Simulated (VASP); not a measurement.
Crystal: Mg3Sn3N.

```
Mg Sn N
1.0
     5.18000    0.00000    0.00000
     0.00000    5.18000    0.00000
     0.00000    0.00000    5.18000
Mg Sn N
3 3 1
Direct
  0.50000 0.00000 0.00000
  0.00000 0.50000 0.00000
  0.00000 0.00000 0.50000
  0.00000 0.50000 0.50000
  0.50000 0.00000 0.50000
  0.50000 0.50000 0.00000
  0.00000 0.00000 0.00000
```

This cell differs from its parent crystal: atoms taken out.

```yaml
Program: VASP 6.6.1
Task: relaxation of cell and atoms
Functional: PBE
Potentials_or_basis: VASP PAW PBE potentials, release 64 (Mg, Sn_d, N)
Cutoff: 600 eV
k_mesh: 3 × 3 × 3
Occupations: gaussian, width 0.2 eV
Spin: no spin polarisation
```

At the start: pressure 12.9 GPa; volume 19.86 Å³/atom.

Q: Where does the relaxation end?

A: Over 3 steps the energy falls by 149.4 meV/atom and the volume is 24.22 Å³/atom (+22.0 %); space group Pm-3m (No. 221, to 0.1 Å) before and after.

The path:
```csv
step,energy change (eV),largest force (eV/Å),pressure (GPa),volume (Å³)
1,0.0000,0.0000,12.93,138.99
2,-1.0342,0.0000,-0.92,173.78
3,-1.0455,0.0000,0.08,169.56
```

Final structure:
```cif
data_structure
_symmetry_space_group_name_H-M 'P 1'
_symmetry_Int_Tables_number 1
_cell_length_a 5.5348
_cell_length_b 5.5348
_cell_length_c 5.5348
_cell_angle_alpha 90.000
_cell_angle_beta 90.000
_cell_angle_gamma 90.000
_cell_volume 169.56
loop_
_atom_site_label
_atom_site_type_symbol
_atom_site_fract_x
_atom_site_fract_y
_atom_site_fract_z
_atom_site_occupancy
Mg1 Mg 0.50000 0.00000 0.00000 1
Mg2 Mg 0.00000 0.50000 0.00000 1
Mg3 Mg 0.00000 0.00000 0.50000 1
Sn1 Sn 0.00000 0.50000 0.50000 1
Sn2 Sn 0.50000 0.00000 0.50000 1
Sn3 Sn 0.50000 0.50000 0.00000 1
N1 N 0.00000 0.00000 0.00000 1
```

Caveat: the k points lie up to 0.38 Å⁻¹ apart in the final cell, too coarse for converged energies and pressures of a metal; the cell differs from its parent crystal (atoms taken out); the volume moved by over 15 % at a fixed basis, so the end points are rough.

Time and hardware: the PBE cell relaxation behind this (7 atoms in its input) took 97 s on one MPI rank of Intel Xeon 8481C. The command was `mpirun -np 1 vasp_std > vasp.out`. The host was shared with other jobs, which can slow a run.
